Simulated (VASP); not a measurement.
# MgCd2S3 (P-6m2) in VASP: single point with PBE

Aim: the single point of MgCd2S3 with PBE.

All numbers are computed with VASP 6.6.1; they aren't measurements. Logs are shortened: lines on timing, memory, paths and dates and some standing lists are left out, and cuts for length are marked.

## (1) The cell of the first run

Symmetry: P-6m2, No. 187, hexagonal system. Conventional cell: a = 4.809 Å, b = 4.809 Å, c = 9.662 Å, α = 90.00°, β = 90.00°, γ = 120.00°. Mg (site symmetry -6m2) has 3 Cd at 2.78 Å and 9 S at 2.78 to 3.70 Å within 3.7 Å. Cd (site symmetry -6m2) has 3 Mg at 2.78 Å and 9 S at 2.78 to 3.70 Å within 3.7 Å. Cd (site symmetry -6m2) has 2 S at 2.39 Å within 3.2 Å. Within 3.2 Å of S (site symmetry -6m2) lie 2 S at 2.44 Å and 3 Mg at 2.78 Å and 3 Cd at 2.78 Å. Within 3.2 Å of S (site symmetry 3m) lie 1 Cd at 2.39 Å and 1 S at 2.44 Å.

The cell was generated, and may not be a known phase.

## (2) Single point, PBE

File INCAR:

```
PREC = Accurate ; ENCUT = 600
EDIFF = 1E-6 ; ISMEAR = 0
SIGMA = 0.15 ; LREAL = False
LASPH = True ; NELM = 120
ALGO = Normal ; ISIF = 2
LWAVE = False ; LCHARG = False
GGA = PE ; NBANDS = 31
GGA_COMPAT = False
```

File KPOINTS:

```
Automatic mesh
0
Gamma
  3 3 2
```

File POSCAR:

```
MgCd2S3
1.0
    4.8091257138      0.0000000000      0.0000000000
   -2.4045628569      4.1648250382      0.0000000000
    0.0000000000      0.0000000000      9.6624279043
Mg Cd S
1 2 3
Direct
    0.6666666667      0.3333333333      0.0000000000
    0.0000000000      0.0000000000      0.0000000000
    0.3333333333      0.6666666667      0.5000000000
    0.3333333333      0.6666666667      0.0000000000
    0.3333333333      0.6666666667      0.2528273992
    0.3333333333      0.6666666667      0.7471726008
```

Potentials or basis: VASP PAW PBE potentials, release 64 (Mg, Cd, S).

The run is started by

```sh
cat potpaw_PBE.64/Mg/POTCAR potpaw_PBE.64/Cd/POTCAR potpaw_PBE.64/S/POTCAR > POTCAR
mpirun -np 1 vasp_std > vasp.out
```

OUTCAR:

```text
PREC = Accurate
   ENCUT = 600
   EDIFF = 1E-6
   ISMEAR = 0
   LREAL = False
   LASPH = True
   NELM = 120
   ISIF = 2
   GGA = PE

 ion  position               nearest neighbor table
   1  0.667  0.333  0.000-   4 2.78   2 2.78   4 2.78   2 2.78   2 2.78   4 2.78
   2  0.000  0.000  0.000-   1 2.78   4 2.78   1 2.78   4 2.78   1 2.78   4 2.78
   3  0.333  0.667  0.500-   5 2.39   6 2.39
   4  0.333  0.667  0.000-   5 2.44   6 2.44   2 2.78   1 2.78   1 2.78   2 2.78   2 2.78   1 2.78

   5  0.333  0.667  0.253-   3 2.39   4 2.44
   6  0.333  0.667  0.747-   3 2.39   4 2.44

  LATTYP: Found a hexagonal cell.
 ALAT       =     4.8091257138
 C/A-ratio  =     2.0091859684

  Lattice vectors:

 A1 = (   4.8091257138,   0.0000000000,   0.0000000000)
 A2 = (  -2.4045628569,   4.1648250382,   0.0000000000)
 A3 = (   0.0000000000,   0.0000000000,   9.6624279043)

Analysis of symmetry for initial positions (statically):
=====================================================================
 Subroutine PRICEL returns:
 Original cell was already a primitive cell.

 Routine SETGRP: Setting up the symmetry group for a
 hexagonal supercell.

 Subroutine GETGRP returns: Found 12 space group operations
 (whereof 12 operations were pure point group operations)
 out of a pool of 24 trial point group operations.

The static configuration has the point symmetry D_3h.

Analysis of symmetry for dynamics (positions and initial velocities):
=====================================================================
 Subroutine PRICEL returns:
 Original cell was already a primitive cell.

 Routine SETGRP: Setting up the symmetry group for a
 hexagonal supercell.

 Subroutine GETGRP returns: Found 12 space group operations
 (whereof 12 operations were pure point group operations)
 out of a pool of 24 trial point group operations.

The dynamic configuration has the point symmetry D_3h.

 Subroutine INISYM returns: Found 12 space group operations
 (whereof 12 operations are pure point group operations),
 and found     1 'primitive' translations

----------------------------------------------------------------------------------------

                                     Primitive cell

  volume of cell :     193.5304

  direct lattice vectors                    reciprocal lattice vectors
     4.809125714  0.000000000  0.000000000     0.207938004  0.120053062  0.000000000
    -2.404562857  4.164825038  0.000000000     0.000000000  0.240106125  0.000000000
     0.000000000  0.000000000  9.662427904     0.000000000  0.000000000  0.103493657

  length of vectors
     4.809125714  4.809125714  9.662427904     0.240106125  0.240106125  0.103493657

  position of ions in fractional coordinates (direct lattice)
     0.666666667  0.333333333  0.000000000
     0.000000000  0.000000000  0.000000000
     0.333333333  0.666666667  0.500000000
     0.333333333  0.666666667  0.000000000
     0.333333333  0.666666667  0.252827399
     0.333333333  0.666666667  0.747172601

  ion indices of the primitive-cell ions
   primitive index   ion index
                 1           1
                 2           2
                 3           3
                 4           4
                 5           5
                 6           6

----------------------------------------------------------------------------------------

 KPOINTS: Automatic mesh

Automatic generation of k-mesh.
 Grid dimensions read from file:
 generate k-points for:    3    3    2

 Generating k-lattice:

  Cartesian coordinates                     Fractional coordinates (reciprocal lattice)
     0.069312668  0.040017687  0.000000000     0.333333333  0.000000000  0.000000000
     0.000000000  0.080035375  0.000000000     0.000000000  0.333333333  0.000000000
     0.000000000  0.000000000  0.051746829     0.000000000  0.000000000  0.500000000

  Length of vectors
     0.080035375  0.080035375  0.051746829

  Shift w.r.t. Gamma in fractional coordinates (k-lattice)
     0.000000000  0.000000000  0.000000000

 Subroutine IBZKPT returns following result:
 ===========================================

 Found      6 irreducible k-points:

 Following reciprocal coordinates:
            Coordinates               Weight
  0.000000  0.000000  0.000000      1.000000
  0.333333 -0.000000  0.000000      6.000000
  0.333333  0.333333  0.000000      2.000000
  0.000000  0.000000  0.500000      1.000000
  0.333333 -0.000000  0.500000      6.000000
  0.333333  0.333333  0.500000      2.000000
   k-points           NKPTS =      6   k-points in BZ     NKDIM =      6   number of bands    NBANDS=     31
   number of dos      NEDOS =    301   number of ions     NIONS =      6
   total plane-waves  NPLWV = 128000
   dimension x,y,z NGX =    40 NGY =   40 NGZ =   80
   dimension x,y,z NGXF=    80 NGYF=   80 NGZF=  160
   ions per type =               1   2   3
   NGX,Y,Z   is equivalent  to a cutoff of  13.83, 13.83, 13.76 a.u.
   NGXF,Y,Z  is equivalent  to a cutoff of  27.66, 27.66, 27.53 a.u.
 SYSTEM =  unknown system
   PREC   = accura    normal or accurate (medium, high low for compatibility)
   ISTART =      0    job   : 0-new  1-cont  2-samecut
   ICHARG =      2    charge: 1-file 2-atom 10-const
   ISPIN  =      1    spin polarized calculation?
   LNONCOLLINEAR =      F non collinear calculations
   LSORBIT =      F    spin-orbit coupling
   LASPH  =      T    aspherical Exc in radial PAW
   ENCUT  =  600.0 eV  44.10 Ry    6.64 a.u.   9.61  9.61 19.30*2*pi/ulx,y,z
   NELM   =    120;   NELMIN=  2; NELMDL= -5     # of ELM steps
   EDIFF  = 0.1E-05   stopping-criterion for ELM
   LREAL  =      F    real-space projection
   EDIFFG = 0.1E-04   stopping-criterion for IOM
   NSW    =      0    number of steps for IOM
   IBRION =     -1    ionic relax: 0-MD 1-quasi-New 2-CG
   NFREE  =      0    steps in history (QN), initial steepest desc. (CG)
   ISIF   =      2    stress and relaxation
   ISYM   =      2    0-nonsym 1-usesym 2-fastsym
   POTIM  = 0.5000    time-step for ionic-motion
   TEBEG  =    0.0;   TEEND  =   0.0 temperature during run
   PSTRESS=    0.0 pullay stress
   NELECT =      44.0000    total number of electrons
   NUPDOWN=      -1.0000    fix difference up-down
   EMIN   =  10.00;   EMAX   =-10.00  energy-range for DOS
   EFERMI =   0.00;   METHOD = LEGACY
   ISMEAR =     0;   SIGMA  =   0.15  broadening in eV -4-tet -1-fermi 0-gaus
   EFERMI_NEDOS =   21; number of points for ismear=-14 and -15
   IALGO  =     38    algorithm
   IMIX   =      4    mixing-type and parameters
     AMIX     =   0.40;   BMIX     =  1.00
     AMIX_MAG =   1.60;   BMIX_MAG =  1.00
  volume/ion in A,a.u.               =      32.26       217.67
  Fermi-wavevector in a.u.,A,eV,Ry     =   0.999178  1.888172 13.583455  0.998356
  Thomas-Fermi vector in A             =   2.131450
   LORBIT       =      0    0 simple, 1 ext, 2 COOP (PROOUT), +10 PAW based schemes
   GGA     = PE    functional components
   LHFCALC =     F    Hartree Fock is set to
   AEXX    =    0.0000 exact exchange contribution
   IVDW    =     0    specifies the selected vdW correction
   LEPSILON=     F    determine dielectric tensor
   LRPA    =     F    only Hartree local field effects (RPA)
 non-spin polarized calculation
 Gauss-broadening in eV      SIGMA  =   0.15
  energy-cutoff  :      600.00
  volume of cell :      193.53
 maximum number of plane-waves:      6495
 NGX is ok and might be reduce to    40

 number of electron      43.9999994 magnetization

 Free energy of the ion-electron system (eV)
  ---------------------------------------------------
  ext. energy  EPLUGINS =         0.00000000
  ---------------------------------------------------
  free energy    TOTEN  =       -13.89348361 eV

  energy without entropy =      -13.84390132  energy(sigma->0) =      -13.86869247

 E-fermi :   0.2334     XC(G=0):  -7.5933

 val. band max:        0.1914628058   @ k =   0.3333  -0.0000   0.5000
 cond. band min:       0.2567689576   @ k =   0.3333   0.3333   0.5000
 fundamental gap:      0.0653061518
 Fermi energy:         0.2333623226

 k-point     1 :       0.0000    0.0000    0.0000
  band No.  band energies     occupation
      1     -14.1655      2.00000
      2     -11.1597      2.00000
      3     -10.8629      2.00000
      4      -9.1002      2.00000
      5      -9.1002      2.00000
      6      -8.6224      2.00000
[... 23 lines left out ...]
     30       6.7826      0.00000
     31       6.7826      0.00000

 k-point     2 :       0.3333   -0.0000    0.0000
  band No.  band energies     occupation
      1     -14.0372      2.00000
      2     -11.1193      2.00000
      3     -10.8119      2.00000
      4      -8.9812      2.00000
      5      -8.9784      2.00000
      6      -8.6326      2.00000
[... 23 lines left out ...]
     30       6.1389      0.00000
     31       7.0843      0.00000

 k-point     3 :       0.3333    0.3333    0.0000
  band No.  band energies     occupation
      1     -13.9738      2.00000
      2     -11.0987      2.00000
      3     -10.7865      2.00000
      4      -8.9440      2.00000
      5      -8.7652      2.00000
      6      -8.7129      2.00000
[... 23 lines left out ...]
     30       4.4219      0.00000
     31       7.7997      0.00000

 k-point     4 :       0.0000    0.0000    0.5000
  band No.  band energies     occupation
      1     -14.1549      2.00000
      2     -11.5276      2.00000
      3     -10.3177      2.00000
      4      -9.1002      2.00000
      5      -9.1002      2.00000
      6      -8.6223      2.00000
[... 23 lines left out ...]
     30       6.1638      0.00000
     31       6.1638      0.00000

 k-point     5 :       0.3333   -0.0000    0.5000
  band No.  band energies     occupation
      1     -14.0255      2.00000
      2     -11.4909      2.00000
      3     -10.2518      2.00000
      4      -8.9784      2.00000
      5      -8.9777      2.00000
      6      -8.6617      2.00000
[... 23 lines left out ...]
     30       5.8152      0.00000
     31       7.0762      0.00000

 k-point     6 :       0.3333    0.3333    0.5000
  band No.  band energies     occupation
      1     -13.9616      2.00000
      2     -11.4722      2.00000
      3     -10.2183      2.00000
      4      -8.9440      2.00000
      5      -8.7652      2.00000
      6      -8.6900      2.00000
[... 23 lines left out ...]
     30       5.9014      0.00000
     31       7.6772      0.00000

------------------------ aborting loop because EDIFF is reached ----------------------------------------

  FORCE on cell =-STRESS in cart. coord.  units (eV):
  Direction    XX          YY          ZZ          XY          YZ          ZX
  --------------------------------------------------------------------------------------
  -------------------------------------------------------------------------------------
  Total        0.2234130      0.2234130      0.9914946      0.0000000      0.0000000      0.0000000
  in kB        1.8495659      1.8495659      8.2082724      0.0000000      0.0000000      0.0000000
  external PRESSURE =       3.9691347 kB  Pullay stress =       0.0000000 kB

 VOLUME and BASIS-vectors are now :
 -----------------------------------------------------------------------------
  energy-cutoff  :      600.00
  volume of cell :      193.53
      direct lattice vectors                 reciprocal lattice vectors
     4.809125714  0.000000000  0.000000000     0.207938004  0.120053062  0.000000000
    -2.404562857  4.164825038  0.000000000     0.000000000  0.240106125  0.000000000
     0.000000000  0.000000000  9.662427904     0.000000000  0.000000000  0.103493657

 POSITION                                       TOTAL-FORCE (eV/Angst)
 -----------------------------------------------------------------------------------
      2.40456      1.38828      0.00000        -0.000000     -0.000000      0.000000
      0.00000      0.00000      0.00000        -0.000000      0.000000      0.000000
     -0.00000      2.77655      4.83121        -0.000000      0.000000      0.000000
     -0.00000      2.77655      0.00000         0.000000     -0.000000      0.000000
     -0.00000      2.77655      2.44293        -0.000000     -0.000000     -0.046819
     -0.00000      2.77655      7.21950        -0.000000     -0.000000      0.046819
 -----------------------------------------------------------------------------------
    total drift:                                0.000001     -0.000000     -0.000000

  FREE ENERGIE OF THE ION-ELECTRON SYSTEM (eV)
  ---------------------------------------------------
  free  energy   TOTEN  =       -13.8934836130 eV

  energy  without entropy=      -13.8439013214  energy(sigma->0) =      -13.86869247
```

Wall time 66 s (1 thread of Intel Xeon (Emerald Rapids), shared host); peak memory 0.37 GiB.

What came out:

```
Free energy            : -13.8935 eV
Pressure               : 0.4 GPa
Largest force          : 0.047 eV/Å
Band gap on the k mesh : zero (bands 22 and 23 overlap by 0.56 eV)
```

Forces in eV/Å, atoms in the order of the input:
```
Mg   0.000  0.000  0.000
Cd   0.000  0.000  0.000
Cd   0.000  0.000  0.000
S    0.000  0.000  0.000
S    0.000  0.000 -0.047
S    0.000  0.000  0.047
```

Levels at points of the mesh, in eV from the Fermi level:
```csv
k point,band 17,band 18,band 19,band 20,band 21,band 22,band 23,band 24,band 25,band 26
"(0.00, 0.00, 0.00)",-3.10,-2.77,-0.47,-0.47,-0.23,-0.23,1.61,1.61,1.77,2.26
"(0.00, 0.00, 0.50)",-3.08,-1.53,-0.72,-0.72,-0.63,0.07,0.07,1.61,1.61,2.21
```

Caveat: the k points lie up to 0.50 Å⁻¹ apart, too coarse for converged energies and pressures of a metal; semilocal functionals underestimate gaps, and a narrow one can read as zero.

The gap in the log of VASP goes by the Fermi energy; the results here count the filled bands.